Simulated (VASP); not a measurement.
# CdTe (F-43m) in VASP: notebook, part 2 of 2

VASP 6.6.1. Earlier steps stand in the parts before.

### 3 Single point, LDA (33.88 Å³/atom)

This run uses another cell than the first one, of 33.88 Å³/atom.

Contents of INCAR:

```
PREC = Accurate ; ENCUT = 500
EDIFF = 1E-6 ; ISMEAR = 0
SIGMA = 0.02 ; LREAL = F
LASPH = T ; NELM = 120
ALGO = Normal ; ISIF = 2
LWAVE = F ; LCHARG = F
NBANDS = 16 ; GGA_COMPAT = F
```

Contents of KPOINTS:

```
regular mesh
0
Gamma
  8 8 8
```

Contents of POSCAR:

```
CdTe
1.0
    0.0000000000      3.2356508892      3.2356508892
    3.2356508892      0.0000000000      3.2356508892
    3.2356508892      3.2356508892      0.0000000000
Cd Te
1 1
Direct
    0.0000000000      0.0000000000      0.0000000000
    0.2500000000      0.2500000000      0.2500000000
```

Potentials or basis: VASP PAW LDA potentials, release 64 (Cd, Te).

Launch:

```sh
$ cat potpaw_LDA.64/Cd/POTCAR potpaw_LDA.64/Te/POTCAR > POTCAR
$ mpirun -np 1 vasp_std > vasp.out
```

Run time: 19 s. Hardware: 1 thread of Intel Xeon 8481C, shared host; peak memory 0.19 GiB.

It converged, with:

```yaml
Free_energy: -6.0461 eV
Pressure: -1.0 GPa
Band_gap_on_the_k_mesh: 0.57 eV
```

Levels at points of the mesh, in eV from the valence-band top:
```csv
k point,band 5,band 6,band 7,band 8,band 9,band 10,band 11,band 12,band 13,band 14
"(0.00, 0.00, 0.00)",-8.04,-8.04,0.00,0.00,0.00,0.57,4.50,4.50,4.50,7.22
"(0.50, 0.00, 0.00)",-8.03,-7.69,-4.52,-0.79,-0.79,1.66,5.09,5.09,6.86,8.46
"(0.50, 0.50, 0.00)",-8.01,-7.55,-4.40,-1.91,-1.91,2.43,2.55,8.66,9.01,9.01
```

Caveat: semilocal functionals underestimate gaps, and a narrow one can read as zero; spin-orbit coupling is left out, which moves the levels of the heavy elements.

### 4 Single point, LDA (35.85 Å³/atom)

This run uses another cell than the first one, of 35.85 Å³/atom.

Contents of INCAR:

```
ALGO = Normal
EDIFF = 1E-6
ENCUT = 500
GGA = CA
GGA_COMPAT = F
ISIF = 2
ISMEAR = 0
LASPH = T
LCHARG = F
LREAL = F
LWAVE = F
NBANDS = 16
NELM = 120
PREC = Accurate
SIGMA = 0.02
```

Contents of KPOINTS:

```
k-points
0
Gamma
  8 8 8
```

Contents of POSCAR:

```
CdTe
1.0
    0.0000000000      3.2972971078      3.2972971078
    3.2972971078      0.0000000000      3.2972971078
    3.2972971078      3.2972971078      0.0000000000
Cd Te
1 1
Direct
    0.0000000000      0.0000000000      0.0000000000
    0.2500000000      0.2500000000      0.2500000000
```

Potentials or basis: VASP PAW LDA potentials, release 64 (Cd, Te).

Launch:

```sh
$ cat potpaw_LDA.64/Cd/POTCAR potpaw_LDA.64/Te/POTCAR > POTCAR
$ mpirun -np 1 vasp_std > vasp.out
```

OUTCAR:

```text
EDIFF = 1E-6
   ENCUT = 500
   GGA = CA
   ISIF = 2
   ISMEAR = 0
   LASPH = T
   LREAL = F
   NELM = 120
   PREC = Accurate

 ion  position               nearest neighbor table
   1  0.000  0.000  0.000-   2 2.86   2 2.86   2 2.86   2 2.86
   2  0.250  0.250  0.250-   1 2.86   1 2.86   1 2.86   1 2.86

  LATTYP: Found a face centered cubic cell.
 ALAT       =     6.5945942156

  Lattice vectors:

 A1 = (   0.0000000000,   3.2972971078,   3.2972971078)
 A2 = (   3.2972971078,   0.0000000000,   3.2972971078)
 A3 = (   3.2972971078,   3.2972971078,   0.0000000000)

Analysis of symmetry for initial positions (statically):
=====================================================================
 Subroutine PRICEL returns:
 Original cell was already a primitive cell.

 Routine SETGRP: Setting up the symmetry group for a
 face centered cubic supercell.

 Subroutine GETGRP returns: Found 24 space group operations
 (whereof 24 operations were pure point group operations)
 out of a pool of 48 trial point group operations.

The static configuration has the point symmetry T_d .

Analysis of symmetry for dynamics (positions and initial velocities):
=====================================================================
 Subroutine PRICEL returns:
 Original cell was already a primitive cell.

 Routine SETGRP: Setting up the symmetry group for a
 face centered cubic supercell.

 Subroutine GETGRP returns: Found 24 space group operations
 (whereof 24 operations were pure point group operations)
 out of a pool of 48 trial point group operations.

The dynamic configuration has the point symmetry T_d .

 Subroutine INISYM returns: Found 24 space group operations
 (whereof 24 operations are pure point group operations),
 and found     1 'primitive' translations

----------------------------------------------------------------------------------------

                                     Primitive cell

  volume of cell :      71.6975

[... 108 lines left out ...]
     AMIX_MAG =   1.60;   BMIX_MAG =  1.00
  volume/ion in A,a.u.               =      35.85       241.92
  Fermi-wavevector in a.u.,A,eV,Ry     =   1.032756  1.951625 14.511760  1.066584
  Thomas-Fermi vector in A             =   2.166969
   LORBIT       =      0    0 simple, 1 ext, 2 COOP (PROOUT), +10 PAW based schemes
   GGA     = CA    functional components
   LHFCALC =     F    Hartree Fock is set to
   AEXX    =    0.0000 exact exchange contribution
   IVDW    =     0    specifies the selected vdW correction
   LEPSILON=     F    determine dielectric tensor
   LRPA    =     F    only Hartree local field effects (RPA)
 non-spin polarized calculation
 Gauss-broadening in eV      SIGMA  =   0.02
  energy-cutoff  :      500.00
  volume of cell :       71.70
 maximum number of plane-waves:      1841
 NGX is ok and might be reduce to    36

 number of electron      18.0000007 magnetization

 Free energy of the ion-electron system (eV)
  ---------------------------------------------------
  ext. energy  EPLUGINS =         0.00000000
  ---------------------------------------------------
  free energy    TOTEN  =        -5.99488331 eV

  energy without entropy =       -5.99488331  energy(sigma->0) =       -5.99488331

 E-fermi :   1.8258     XC(G=0):  -8.7262

 val. band max:        1.6890279934   @ k =   0.0000   0.0000   0.0000
 cond. band min:       2.0857454588   @ k =   0.0000   0.0000   0.0000
 fundamental gap:      0.3967174654
 Fermi energy:         1.8257666815

 k-point     1 :       0.0000    0.0000    0.0000
  band No.  band energies     occupation
      1      -9.2681      2.00000
      2      -6.4304      2.00000
      3      -6.4304      2.00000
      4      -6.4304      2.00000
      5      -6.2031      2.00000
      6      -6.2031      2.00000
[... 433 lines left out ...]
      3      -6.3428      2.00000
      4      -6.2165      2.00000
      5      -6.1982      2.00000
      6      -5.8167      2.00000
[... 8 lines left out ...]
     15      11.5580      0.00000
     16      12.0155      0.00000

 [... further k-points ...]

------------------------ aborting loop because EDIFF is reached ----------------------------------------

  FORCE on cell =-STRESS in cart. coord.  units (eV):
  Direction    XX          YY          ZZ          XY          YZ          ZX
  --------------------------------------------------------------------------------------
  -------------------------------------------------------------------------------------
  Total       -1.3597849     -1.3597849     -1.3597849      0.0000000      0.0000000      0.0000000
  in kB      -30.3862110    -30.3862110    -30.3862110      0.0000000      0.0000000      0.0000000
  external PRESSURE =     -30.3862110 kB  Pullay stress =       0.0000000 kB

 VOLUME and BASIS-vectors are now :
 -----------------------------------------------------------------------------
  energy-cutoff  :      500.00
  volume of cell :       71.70
      direct lattice vectors                 reciprocal lattice vectors
     0.000000000  3.297297108  3.297297108    -0.151639353  0.151639353  0.151639353
     3.297297108  0.000000000  3.297297108     0.151639353 -0.151639353  0.151639353
     3.297297108  3.297297108  0.000000000     0.151639353  0.151639353 -0.151639353

 POSITION                                       TOTAL-FORCE (eV/Angst)
 -----------------------------------------------------------------------------------
      0.00000      0.00000      0.00000         0.000000      0.000000      0.000000
      1.64865      1.64865      1.64865        -0.000000     -0.000000     -0.000000
 -----------------------------------------------------------------------------------
    total drift:                                0.000000      0.000000     -0.000000

  FREE ENERGIE OF THE ION-ELECTRON SYSTEM (eV)
  ---------------------------------------------------
  free  energy   TOTEN  =        -5.9948833142 eV

  energy  without entropy=       -5.9948833142  energy(sigma->0) =       -5.99488331
```

OSZICAR:

```text
N       E                     dE             d eps       ncg     rms          rms(c)
DAV:   1     0.980979033752E+02    0.98098E+02   -0.78934E+03   936   0.932E+02
DAV:   2    -0.256364643702E+01   -0.10066E+03   -0.95704E+02  1144   0.233E+02
DAV:   3    -0.620297179655E+01   -0.36393E+01   -0.36334E+01  1104   0.459E+01
DAV:   4    -0.623856396531E+01   -0.35592E-01   -0.35590E-01  1408   0.404E+00
DAV:   5    -0.623865089959E+01   -0.86934E-04   -0.86934E-04  1176   0.188E-01    0.504E+00
DAV:   6    -0.601832789485E+01    0.22032E+00   -0.37044E-01  1160   0.724E+00    0.418E+00
DAV:   7    -0.599734634668E+01    0.20982E-01   -0.81171E-02  1168   0.189E+00    0.162E+00
DAV:   8    -0.599516062874E+01    0.21857E-02   -0.87971E-03  1016   0.109E+00    0.372E-01
DAV:   9    -0.599488516343E+01    0.27547E-03   -0.73558E-04  1152   0.283E-01    0.842E-02
DAV:  10    -0.599487966631E+01    0.54971E-05   -0.80615E-05  1112   0.826E-02    0.465E-02
DAV:  11    -0.599488394577E+01   -0.42795E-05   -0.15725E-05  1128   0.278E-02    0.253E-02
DAV:  12    -0.599488331423E+01    0.63155E-06   -0.13058E-06   984   0.748E-03
   1 F= -.59948833E+01 E0= -.59948833E+01  d E =-.330961E-24
```

stdout:

```text
POSCAR found type information on POSCAR CdTe
 POSCAR found :  2 types and       2 ions
 scaLAPACK will be used
 LDA part: xc-table for (Slater(with rela. corr.)+CA(PZ))
 , standard interpolation
 POSCAR, INCAR and KPOINTS ok, starting setup
 FFT: planning ... GRIDC
 FFT: planning ... GRID_SOFT
 FFT: planning ... GRID
 WAVECAR not read
 entering main loop
```

It took 22 s on 1 thread of Intel Xeon 8481C, shared host; peak memory 0.18 GiB.

What came out:

```
Free energy            : -5.9949 eV
Pressure               : -3.0 GPa
Band gap on the k mesh : 0.40 eV
```

Caveat: the cell stands under tension; semilocal functionals underestimate gaps, and a narrow one can read as zero; spin-orbit coupling is left out, which moves the levels of the heavy elements.

### 5 The runs side by side

```csv
cell,gap on the mesh (eV),pressure (GPa)
"a = 4.391 Å, angles 60.0°, 2 atoms",0.95,5.9
"a = 4.576 Å, angles 60.0°, 2 atoms",0.57,-1.0
"a = 4.663 Å, angles 60.0°, 2 atoms",0.40,-3.0
```

Alike in all rows: task single point; level LDA; potentials or basis VASP PAW LDA potentials, release 64 (Cd, Te); no spin polarisation; k mesh 8 × 8 × 8; cutoff (eV) 500; smearing gaussian 0.02 eV.

Caveats: spin-orbit coupling is left out, which moves the levels of the heavy elements; semilocal functionals underestimate gaps, and a narrow one can read as zero (at least some runs); the cell stands under pressure (at least some runs); the cell stands under tension (at least some runs).

Total energies depend on the potentials used, so only differences within one code and one set of settings carry meaning.
